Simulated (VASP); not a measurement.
# GePt: single point with PBE

GePt:

```
Ge Pt
1.0
     3.20334    0.00000    0.00000
     0.00000    3.20334    0.00000
     0.00000    0.00000    3.16057
Ge Pt
1 1
Direct
  0.00000 0.00000 0.00000
  0.50000 0.50000 0.50000
```

```yaml
Program: VASP 6.6.1
Task: single point
Functional: PBE
Potentials_or_basis: VASP PAW PBE potentials, release 64 (Ge_d, Pt)
Cutoff: 500 eV
k_mesh: 8 × 8 × 6
Occupations: gaussian, width 0.1 eV
Spin: no spin polarisation
```

| Item | Value |
| --- | --- |
| Pressure | -0.1 GPa |
| Band gap on the k mesh | zero (band 12 reaches 11.99 eV, above the bottom of band 13 at 8.41 eV) |

Stress tensor (GPa, compression positive):
```
-0.09  0.00  0.00
 0.00 -0.09  0.00
 0.00  0.00  0.03
```

Levels at points of the mesh, in eV from the Fermi level:
| k point | band 9 | band 10 | band 11 | band 12 | band 13 | band 14 | band 15 | band 16 |
| --- | --- | --- | --- | --- | --- | --- | --- | --- |
| (0.00, 0.00, 0.00) | -2.21 | -2.16 | -2.16 | 1.77 | 1.77 | 2.11 | 4.44 | 9.99 |
| (0.50, 0.00, 0.00) | -3.79 | -3.66 | -2.06 | -0.95 | 6.62 | 6.78 | 7.51 | 8.05 |
| (0.50, 0.50, 0.00) | -3.93 | -2.97 | -2.97 | -1.20 | 0.03 | 1.00 | 5.19 | 11.32 |
| (0.00, 0.00, 0.50) | -3.79 | -3.79 | -2.10 | -0.78 | 6.66 | 6.66 | 7.55 | 7.86 |
| (0.50, 0.00, 0.50) | -3.84 | -3.08 | -3.03 | -1.15 | -0.01 | 1.17 | 4.96 | 11.07 |
| (0.50, 0.50, 0.50) | -5.38 | -1.13 | -1.07 | 2.57 | 2.57 | 2.57 | 4.02 | 4.18 |

Wall time 15 s on 1 thread of Intel Xeon 6975P-C, on a shared host, peak memory 0.16 GiB.

Caveat: spin-orbit coupling is left out, which moves the levels of the heavy elements.
